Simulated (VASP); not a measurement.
# LiSi54 (a cell with a defect) in VASP: a series of runs

LiSi54 (a cell with a defect) is run at these levels: PBE; tasks: single point, relaxation of the atoms.

All numbers are computed with VASP 6.6.1; they aren't measurements. Logs are shortened: lines on timing, memory, paths and dates and some standing lists are left out, and cuts for length are marked.

## 1. The cell of the first run

The cell holds a defect, 55 atoms: a = 11.604 Å, b = 11.604 Å, c = 11.604 Å, α = 60.00°, β = 60.00°, γ = 60.00°.

## 2. Single point, PBE (with an interstitial atom, then relaxed in part)

The input, INCAR:

```
SYSTEM = LiSi54
PREC = Accurate
ENCUT = 520
EDIFF = 1E-6
ISMEAR = 0
SIGMA = 0.01
LREAL = Auto
LASPH = .True.
NELM = 100
ALGO = Normal
ISIF = 2
LWAVE = .False.
LCHARG = .True.
GGA = PE
LELF = .True.
LVHAR = .True.
NELECT = 218.0
NBANDS = 142
LUSENCCL = .False.
```

The input, KPOINTS:

```
Automatic mesh
0
Gamma
  2 2 2
  0 0 0
```

The input, POSCAR:

```
LiSi54
1.0
    8.2051406440      0.0000000000      8.2051406440
    8.2051406440      8.2051406440      0.0000000000
    0.0000000000      8.2051406440      8.2051406440
Si Li
54 1
Direct
    0.2499868468      0.2497848278      0.2496136561
    0.2501163524      0.5820498707      0.2498385506
    0.2501025515      0.9171386573      0.2498445777
    0.5822390675      0.2498867418      0.2498503918
    0.5831577800      0.5829483998      0.2500557081
    0.5822687978      0.9171110461      0.2498047151
    0.9173309291      0.2498896615      0.2498446795
    0.9173321976      0.5820717282      0.2497888006
    0.9139239316      0.9137140754      0.2577713558
    0.2501204131      0.2499371508      0.5819504288
    0.2503818959      0.5829329764      0.5828263146
    0.2501376121      0.9171142244      0.5819029002
    0.5831732361      0.2501742724      0.5827969108
    0.5831387974      0.5829548227      0.5827826119
    0.5821633510      0.9174680820      0.5819682835
    0.9173180459      0.2499832319      0.5818726732
    0.9176649006      0.5820088500      0.5819312354
    0.9176763014      0.9174427191      0.5820334897
    0.2501638757      0.2499427536      0.9169740199
    0.2501384390      0.5820923170      0.9169312873
    0.2579588769      0.9137608649      0.9136316592
    0.5822914142      0.2499338392      0.9169421103
    0.5821813328      0.5819260388      0.9174348986
    0.5821577870      0.9175020336      0.9174255135
    0.9139413476      0.2577581689      0.9136500295
    0.9177163745      0.5819307638      0.9174496189
    0.9139630545      0.9137643064      0.9136122035
    0.1667880313      0.1665951533      0.1664310528
    0.1667811875      0.4993691925      0.1663995309
    0.1677870626      0.8319251035      0.1674918233
    0.4995668104      0.1665657084      0.1664002262
    0.4999352819      0.4996919630      0.1669629569
    0.4999256395      0.8324968706      0.1669506443
    0.8321051007      0.1675621201      0.1675158415
    0.8327091871      0.4997045612      0.1669728291
    0.8321321889      0.8319527037      0.1674580369
    0.1667708097      0.1665836201      0.4991997624
    0.1671874790      0.4997588752      0.4996458358
    0.1672128136      0.8324728849      0.4996509064
    0.4999418156      0.1669948129      0.4996606555
    0.4999502982      0.4997468577      0.4996224510
    0.4999689894      0.8324954348      0.4996088848
    0.8327247160      0.1669792714      0.4996542740
    0.8326883662      0.4997924104      0.4995854953
    0.8313226764      0.8311680662      0.5054888771
    0.1677791494      0.1675919954      0.8318295841
    0.1672378655      0.4997497973      0.8323662098
    0.1677957255      0.8319618664      0.8317697560
    0.4999695350      0.1670326582      0.8323439657
    0.4999491312      0.4997373227      0.8323363097
    0.5056701828      0.8311030059      0.8311370651
    0.8321645784      0.1676015234      0.8317572999
    0.8313548400      0.5054690407      0.8311009010
    0.8313291568      0.8310927842      0.8312062493
   -0.0001195543     -0.0003195720     -0.0001564568
```

Potentials or basis: VASP PAW PBE potentials, release 64 (Si, Li_sv).

Started as:

```console
> cat potpaw_PBE.64/Si/POTCAR potpaw_PBE.64/Li_sv/POTCAR > POTCAR
> mpirun -np 1 vasp_std > vasp.out
```

OUTCAR:

```text
SYSTEM = LiSi54
   PREC = Accurate
   ENCUT = 520
   EDIFF = 1E-6
   ISMEAR = 0
   LREAL = Auto
   LASPH = .True.
   NELM = 100
   ISIF = 2
   GGA = PE
   NELECT = 218.0

 ion  position               nearest neighbor table
   1  0.250  0.250  0.250-  28 2.36  31 2.36  29 2.36  37 2.36
   2  0.250  0.582  0.250-  29 2.36  38 2.37  32 2.37  30 2.37
   3  0.250  0.917  0.250-  28 2.36  39 2.37  33 2.37  30 2.37
   4  0.582  0.250  0.250-  31 2.36  32 2.37  40 2.37  34 2.37
   5  0.583  0.583  0.250-  33 2.36  35 2.36  41 2.36  32 2.36
   6  0.582  0.917  0.250-  31 2.36  42 2.37  33 2.37  36 2.37
   7  0.917  0.250  0.250-  28 2.36  43 2.37  35 2.37  34 2.37
   8  0.917  0.582  0.250-  29 2.36  44 2.37  35 2.37  36 2.37
   9  0.914  0.914  0.258-  45 2.35  34 2.41  30 2.41  36 2.41  55 2.44
  10  0.250  0.250  0.582-  37 2.36  40 2.37  38 2.37  46 2.37
  11  0.250  0.583  0.583-  47 2.36  39 2.36  38 2.36  41 2.36
  12  0.250  0.917  0.582-  37 2.36  39 2.37  42 2.37  48 2.37
  13  0.583  0.250  0.583-  49 2.36  40 2.36  43 2.36  41 2.36
  14  0.583  0.583  0.583-  42 2.36  44 2.36  50 2.36  41 2.36
  15  0.582  0.917  0.582-  45 2.36  51 2.36  42 2.36  40 2.36
  16  0.917  0.250  0.582-  37 2.36  44 2.37  43 2.37  52 2.37
  17  0.918  0.582  0.582-  45 2.36  53 2.36  38 2.36  44 2.36
[... 22 lines left out ...]
  40  0.500  0.167  0.500-  15 2.36  13 2.36   4 2.37  10 2.37
  41  0.500  0.500  0.500-  14 2.36   5 2.36  11 2.36  13 2.36
  42  0.500  0.832  0.500-  15 2.36  14 2.36   6 2.37  12 2.37
  43  0.833  0.167  0.500-  18 2.36  13 2.36   7 2.37  16 2.37
  44  0.833  0.500  0.500-  17 2.36  14 2.36   8 2.37  16 2.37
  45  0.831  0.831  0.505-   9 2.35  15 2.36  17 2.36  18 2.36
  46  0.168  0.168  0.832-  10 2.37  19 2.37  21 2.41  25 2.41  55 2.76
  47  0.167  0.500  0.832-  26 2.36  11 2.36  19 2.37  20 2.37
  48  0.168  0.832  0.832-  12 2.37  20 2.37  21 2.41  27 2.41  55 2.76
  49  0.500  0.167  0.832-  24 2.36  13 2.36  19 2.37  22 2.37
  50  0.500  0.500  0.832-  23 2.36  14 2.36  22 2.37  20 2.37
  51  0.506  0.831  0.831-  21 2.35  15 2.36  24 2.36  23 2.36
  52  0.832  0.168  0.832-  22 2.37  16 2.37  25 2.41  27 2.41  55 2.76
  53  0.831  0.505  0.831-  25 2.35  17 2.36  26 2.36  23 2.36
  54  0.831  0.831  0.831-  27 2.35  26 2.36  24 2.36  18 2.36
  55  1.000  1.000  1.000-   9 2.44  27 2.45  25 2.45  21 2.45  36 2.75  34 2.75  30 2.75  48 2.76
                            52 2.76  46 2.76

  LATTYP: Found a face centered cubic cell.
 ALAT       =    16.4102812880

  Lattice vectors:

 A1 = (   8.2051406440,   0.0000000000,   8.2051406440)
 A2 = (   8.2051406440,   8.2051406440,   0.0000000000)
 A3 = (   0.0000000000,   8.2051406440,   8.2051406440)

Analysis of symmetry for initial positions (statically):
=====================================================================
 Subroutine PRICEL returns:
 Original cell was already a primitive cell.

 Routine SETGRP: Setting up the symmetry group for a
 face centered cubic supercell.

 Subroutine GETGRP returns: Found  1 space group operations
 (whereof  1 operations were pure point group operations)
 out of a pool of 48 trial point group operations.

The static configuration has the point symmetry C_1 .

Analysis of symmetry for dynamics (positions and initial velocities):
=====================================================================
 Subroutine PRICEL returns:
 Original cell was already a primitive cell.

 Routine SETGRP: Setting up the symmetry group for a
 face centered cubic supercell.

 Subroutine GETGRP returns: Found  1 space group operations
 (whereof  1 operations were pure point group operations)
 out of a pool of 48 trial point group operations.

The dynamic configuration has the point symmetry C_1 .

 Subroutine INISYM returns: Found  1 space group operations
 (whereof  1 operations are pure point group operations),
 and found     1 'primitive' translations

----------------------------------------------------------------------------------------

                                     Primitive cell

  volume of cell :    1104.8112

  direct lattice vectors                    reciprocal lattice vectors
[... 126 lines left out ...]
Automatic generation of k-mesh.
 Grid dimensions read from file:
 generate k-points for:    2    2    2

 Generating k-lattice:

  Cartesian coordinates                     Fractional coordinates (reciprocal lattice)
     0.030468704 -0.030468704  0.030468704     0.500000000  0.000000000  0.000000000
     0.030468704  0.030468704 -0.030468704     0.000000000  0.500000000  0.000000000
    -0.030468704  0.030468704  0.030468704     0.000000000  0.000000000  0.500000000

  Length of vectors
     0.052773343  0.052773343  0.052773343

  Shift w.r.t. Gamma in fractional coordinates (k-lattice)
     0.000000000  0.000000000  0.000000000

 Subroutine IBZKPT returns following result:
 ===========================================

 Found      8 irreducible k-points:

 Following reciprocal coordinates:
            Coordinates               Weight
  0.000000  0.000000  0.000000      1.000000
  0.500000  0.000000  0.000000      1.000000
  0.000000  0.500000  0.000000      1.000000
  0.000000  0.000000  0.500000      1.000000
  0.500000  0.500000  0.500000      1.000000
  0.500000  0.500000  0.000000      1.000000
  0.000000  0.500000  0.500000      1.000000
  0.500000  0.000000  0.500000      1.000000
   k-points           NKPTS =      8   k-points in BZ     NKDIM =      8   number of bands    NBANDS=    142
   number of dos      NEDOS =    301   number of ions     NIONS =     55
   total plane-waves  NPLWV = 729000
   dimension x,y,z NGX =    90 NGY =   90 NGZ =   90
   dimension x,y,z NGXF=   180 NGYF=  180 NGZF=  180
   ions per type =              54   1
   NGX,Y,Z   is equivalent  to a cutoff of  12.89, 12.89, 12.89 a.u.
   NGXF,Y,Z  is equivalent  to a cutoff of  25.79, 25.79, 25.79 a.u.
 SYSTEM =  LiSi54
   PREC   = accura    normal or accurate (medium, high low for compatibility)
   ISTART =      0    job   : 0-new  1-cont  2-samecut
   ICHARG =      2    charge: 1-file 2-atom 10-const
   ISPIN  =      1    spin polarized calculation?
   LNONCOLLINEAR =      F non collinear calculations
   LSORBIT =      F    spin-orbit coupling
   LASPH  =      T    aspherical Exc in radial PAW
   ENCUT  =  520.0 eV  38.22 Ry    6.18 a.u.  21.58 21.58 21.58*2*pi/ulx,y,z
   NELM   =    100;   NELMIN=  2; NELMDL= -5     # of ELM steps
   EDIFF  = 0.1E-05   stopping-criterion for ELM
   LREAL  =      T    real-space projection
   EDIFFG = 0.1E-04   stopping-criterion for IOM
   NSW    =      0    number of steps for IOM
   IBRION =     -1    ionic relax: 0-MD 1-quasi-New 2-CG
   NFREE  =      0    steps in history (QN), initial steepest desc. (CG)
   ISIF   =      2    stress and relaxation
   ISYM   =      2    0-nonsym 1-usesym 2-fastsym
   POTIM  = 0.5000    time-step for ionic-motion
   TEBEG  =    0.0;   TEEND  =   0.0 temperature during run
   PSTRESS=    0.0 pullay stress
   NELECT =     218.0000    total number of electrons
   NUPDOWN=      -1.0000    fix difference up-down
   EMIN   =  10.00;   EMAX   =-10.00  energy-range for DOS
   EFERMI =   0.00;   METHOD = LEGACY
   ISMEAR =     0;   SIGMA  =   0.01  broadening in eV -4-tet -1-fermi 0-gaus
   EFERMI_NEDOS =   21; number of points for ismear=-14 and -15
   IALGO  =     38    algorithm
   IMIX   =      4    mixing-type and parameters
     AMIX     =   0.40;   BMIX     =  1.00
     AMIX_MAG =   1.60;   BMIX_MAG =  1.00
  volume/ion in A,a.u.               =      20.09       135.56
  Fermi-wavevector in a.u.,A,eV,Ry     =   0.953084  1.801067 12.359100  0.908368
  Thomas-Fermi vector in A             =   2.081706
   LORBIT       =      0    0 simple, 1 ext, 2 COOP (PROOUT), +10 PAW based schemes
   GGA     = PE    functional components
   LHFCALC =     F    Hartree Fock is set to
   AEXX    =    0.0000 exact exchange contribution
   IVDW    =     0    specifies the selected vdW correction
   LEPSILON=     F    determine dielectric tensor
   LRPA    =     F    only Hartree local field effects (RPA)
 non-spin polarized calculation
 Gauss-broadening in eV      SIGMA  =   0.01
  energy-cutoff  :      520.00
  volume of cell :     1104.81
 maximum number of plane-waves:     29794
 NGX is ok and might be reduce to    90

 number of electron     218.0000012 magnetization

 Free energy of the ion-electron system (eV)
  ---------------------------------------------------
  ext. energy  EPLUGINS =         0.00000000
  ---------------------------------------------------
  free energy    TOTEN  =      -300.32545782 eV

  energy without entropy =     -300.32545782  energy(sigma->0) =     -300.32545782

 E-fermi :   5.7514     XC(G=0):  -9.3366

 val. band max:        5.6695701817   @ k =   0.0000   0.0000   0.0000
 cond. band min:       6.3935866935   @ k =   0.0000   0.5000   0.5000
 fundamental gap:      0.7240165118
 Fermi energy:         5.7514254372

 k-point     1 :       0.0000    0.0000    0.0000
  band No.  band energies     occupation
      1     -40.8007      2.00000
      2      -6.1443      2.00000
      3      -4.8348      2.00000
      4      -4.8256      2.00000
      5      -4.8255      2.00000
      6      -4.8255      2.00000
[... 981 lines left out ...]
    120       7.7407      0.00000
    121       7.7460      0.00000
 [bands above 121 left out]

------------------------ aborting loop because EDIFF is reached ----------------------------------------

  FORCE on cell =-STRESS in cart. coord.  units (eV):
  Direction    XX          YY          ZZ          XY          YZ          ZX
  --------------------------------------------------------------------------------------
  -------------------------------------------------------------------------------------
  Total       -6.5261513     -6.5292512     -6.5283114     -0.0051712     -0.0017076     -0.0066595
  in kB       -9.4641069     -9.4686023     -9.4672394     -0.0074992     -0.0024763     -0.0096574
  external PRESSURE =      -9.4666495 kB  Pullay stress =       0.0000000 kB

 VOLUME and BASIS-vectors are now :
 -----------------------------------------------------------------------------
  energy-cutoff  :      520.00
  volume of cell :     1104.81
      direct lattice vectors                 reciprocal lattice vectors
     8.205140644  0.000000000  8.205140644     0.060937408 -0.060937408  0.060937408
     8.205140644  8.205140644  0.000000000     0.060937408  0.060937408 -0.060937408
     0.000000000  8.205140644  8.205140644    -0.060937408  0.060937408  0.060937408

 POSITION                                       TOTAL-FORCE (eV/Angst)
 -----------------------------------------------------------------------------------
      4.10070      4.09763      4.09929        -0.001390     -0.002184     -0.001840
      6.82804      6.82576      4.10220        -0.000309     -0.001469     -0.000421
      9.57738      9.57526      4.10214         0.003187      0.000421     -0.000929
      6.82771      4.10041      6.82741        -0.000239     -0.000281     -0.000419
      9.56807      6.83492      6.83663        -0.004478     -0.003501     -0.002168
     12.30262      9.57471      6.82728        -0.000828      0.001211     -0.003323
[... 47 lines left out ...]
     13.64041     13.63940     13.64134         0.004153      0.000585     -0.000063
     16.40668     16.40638     16.40802         0.001277     -0.003443     -0.003755
 -----------------------------------------------------------------------------------
    total drift:                               -0.002824     -0.004561     -0.003102

  FREE ENERGIE OF THE ION-ELECTRON SYSTEM (eV)
  ---------------------------------------------------
  free  energy   TOTEN  =      -300.3254578233 eV

  energy  without entropy=     -300.3254578233  energy(sigma->0) =     -300.32545782
```

Wall time 5.2 min (1 × NVIDIA H100 80GB with 1 thread of AMD EPYC 7R13 (Zen 3), shared host); peak memory 2.4 GiB.

What came out:

```
Free energy   : -300.3255 eV
Largest force : 0.006 eV/Å
```

Forces on the atoms (eV/Å):
```
Si  -0.001 -0.002 -0.002
Si   0.000 -0.001  0.000
Si   0.003  0.000 -0.001
Si   0.000  0.000  0.000
Si  -0.004 -0.004 -0.002
Si  -0.001  0.001 -0.003
Si   0.002 -0.002  0.001
Si   0.000 -0.002  0.000
Si  -0.002  0.003  0.003
Si   0.000 -0.001 -0.001
Si   0.000 -0.004 -0.002
Si   0.002 -0.001 -0.001
Si   0.000 -0.002 -0.002
Si   0.000 -0.002  0.000
Si   0.001  0.000  0.001
Si  -0.001 -0.001  0.001
Si   0.000  0.001  0.001
Si   0.002 -0.001 -0.002
Si   0.000  0.002  0.003
Si  -0.003 -0.001  0.003
Si   0.003  0.000  0.005
Si  -0.004  0.000 -0.002
Si   0.003  0.002  0.000
Si  -0.001  0.000  0.000
Si   0.003  0.004 -0.001
Si  -0.001  0.001  0.000
Si  -0.002 -0.002 -0.001
Si  -0.002  0.001  0.000
Si   0.001  0.000  0.001
Si   0.000  0.001  0.002
Si   0.000  0.000  0.000
Si   0.005  0.001 -0.002
Si   0.000 -0.001 -0.002
Si   0.002  0.002  0.001
Si   0.000 -0.001 -0.001
Si  -0.003  0.001  0.002
Si  -0.001  0.000  0.001
Si   0.000  0.000  0.001
Si   0.000  0.003  0.000
Si  -0.002  0.001  0.002
Si   0.000 -0.001  0.000
Si  -0.002  0.001  0.000
Si  -0.001  0.001  0.000
Si  -0.001  0.002  0.002
Si   0.002 -0.002 -0.001
Si   0.002  0.001  0.000
Si  -0.001  0.001  0.000
Si  -0.001 -0.001  0.000
Si   0.000  0.000  0.002
Si   0.001  0.000  0.000
Si  -0.001  0.002 -0.001
Si   0.000  0.000 -0.002
Si  -0.002  0.000  0.002
Si   0.004  0.001  0.000
Li   0.001 -0.003 -0.004
```

Levels at points of the mesh, in eV from the Fermi level:
```csv
k point,band 106,band 107,band 108,band 109,band 110,band 111,band 112,band 113
"(0.00, 0.00, 0.00)",-1.04,-0.08,-0.08,-0.08,0.67,0.67,0.67,0.67
"(0.50, 0.00, 0.00)",-0.54,-0.54,-0.51,-0.51,0.97,0.97,0.98,1.02
"(0.00, 0.50, 0.00)",-0.54,-0.54,-0.51,-0.51,0.97,0.97,0.98,1.02
"(0.00, 0.00, 0.50)",-0.54,-0.54,-0.51,-0.51,0.97,0.97,0.98,1.02
"(0.50, 0.50, 0.50)",-0.54,-0.54,-0.51,-0.51,0.97,0.97,0.98,1.02
"(0.50, 0.50, 0.00)",-0.64,-0.64,-0.64,-0.63,0.64,0.68,1.54,1.64
"(0.00, 0.50, 0.50)",-0.64,-0.64,-0.64,-0.63,0.64,0.68,1.54,1.64
"(0.50, 0.00, 0.50)",-0.64,-0.64,-0.64,-0.63,0.64,0.68,1.54,1.64
```

Caveat: the cell carries a net charge on a neutralising background, which shifts energy and pressure; the cell differs from its parent crystal (with an interstitial atom, then relaxed in part); the cell is charged against a uniform background, so pressure and absolute levels hang on convention; the cutoff is under 1.25 times the usual one of these potentials, so pressure, stress and relaxed cells hold a basis-set (Pulay) error.

(Part 1 of 2 ends here.)
